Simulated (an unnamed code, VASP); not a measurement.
## One calculation of C, two programs

```xyz
4
Lattice="2.4830 0.0000 0.0000 -1.2415 2.1504 0.0000 0.0000 0.0000 4.1359" Properties=species:S:1:pos:R:3 pbc="T T T"
C     0.0000    1.4336   -0.0007
C     1.2415    0.7168    2.0672
C     0.0000    1.4336    1.5475
C     1.2415    0.7168    3.6155
```

Alike in both runs: functional LDA; k mesh 9 × 9 × 6; occupations gaussian, width 0.02 eV; no spin polarisation.

The unnamed code relaxed the structure, and its values are those at the end. VASP's run is a single point on that final structure, the one shown.

|  | VASP | unnamed code |
| --- | --- | --- |
| version | VASP 6.6.1 | unnamed code |
| potentials or method | VASP PAW LDA potentials, release 64 (C), cutoff 520 eV | scalar-relativistic, plane waves, PAW |
| valence electrons in the cell | 16 | 16 |

|  | VASP | unnamed code | unnamed code less VASP |
| --- | --- | --- | --- |
| gap on the k mesh at the Fermi level (eV) | 3.01 | 3.03 | +0.022 |
| least direct gap on the mesh (eV) | 4.97 | 4.97 | +0.004 |
| pressure (GPa) | 1.7 | 0.0 | -1.74 |

LDA's correlation is that of Perdew and Zunger in VASP and of Perdew and Wang (1992) in the unnamed code.

Time and hardware:

- unnamed code: 0.82 s of wall time on 4 threads of an Intel Xeon 6975P-C (Granite Rapids), started by `dft run input.yaml --threads 4 --pin off --max-ram 10240MiB --backend cpu --events-out ev --progress --plain --runs-dir out`.

Each time is that of a single run on a shared host, so it is rough. The unnamed code's time covers its whole relaxation, of 5 steps. The unnamed code was a development build.
